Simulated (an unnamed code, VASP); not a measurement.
**Mg in VASP and in the unnamed code**

Contents of INCAR:

```
SYSTEM = Mg
PREC = Accurate
ENCUT = 600
EDIFF = 1E-6
ISMEAR = 0
SIGMA = 0.1
LREAL = .False.
LASPH = .True.
NELM = 120
ALGO = Normal
ISIF = 2
LWAVE = .False.
LCHARG = .False.
GGA = PE
NBANDS = 7
GGA_COMPAT = .False.
```

File KPOINTS:

```
regular mesh
0
Gamma
  14 14 14
  0 0 0
```

Contents of POSCAR:

```
Mg
1.0
    0.0000000000      2.2632648483      2.2969286883
    2.2969286883      0.0000000000      2.2969286883
    2.2969286883      2.2632648483      0.0000000000
Mg
1
Direct
    0.0000000000      0.0000000000      0.0000000000
```

Input for the unnamed code:

```yaml
crystal:
  lattice:
    - [0.0, 2.2632648483, 2.2969286883]
    - [2.2969286883, 0.0, 2.2969286883]
    - [2.2969286883, 2.2632648483, 0.0]
  atoms:
    - { symbol: Mg, position: [0.0, 0.0, 0.0] }
basis:
  ecutwfc: 420
kpoints:
  mp_grid: { grid: [14, 14, 14] }
hamiltonian:
  xc: pbe
scf:
  occupations: { method: gaussian, width: 0.1 }
output:
  forces: true
  stress: true
  eigenvalues: true
```

Alike in both runs: task single point; functional PBE; k mesh 14 × 14 × 14; occupations gaussian, width 0.1 eV; no spin polarisation.

|  | VASP | unnamed code |
| --- | --- | --- |
| version | VASP 6.6.1 | unnamed code |
| potentials or method | VASP PAW PBE potentials, release 64 (Mg) | scalar-relativistic, plane waves, PAW |
| plane-wave cutoff (eV) | 600 | 420 |
| valence electrons in the cell | 2 | 10 |

The unnamed code gave:

* gap on the k mesh at the Fermi level (eV): none
* pressure (GPa): -1.0
* traceless stress, the component that is largest in VASP (GPa): 0.39

Estimate VASP's values.

gap on the k mesh at the Fermi level (eV): none; pressure (GPa): -1.1; traceless stress, the component that is largest in VASP (GPa): 0.39.

A gap of «none» marks a metal or a gap that the smearing closes. The functional is the same, so the differences come from potentials, cutoffs and numerics. VASP's potentials hold 2 valence electrons a cell and the unnamed code's 10, so a difference there can come from the potentials and not from the codes.

Run times:

- unnamed code: 8.4 s of wall time on 1 thread (processor not recorded), started by `dft run input.yaml --threads 1 --pin off --max-ram 1331MiB --backend cpu --events-out ev --progress --plain --runs-dir out`.

Each time is that of a single run on a shared host, so it is rough. A run may also have computed things that aren't shown. The unnamed code was a development build. These times show the scale of the cost.
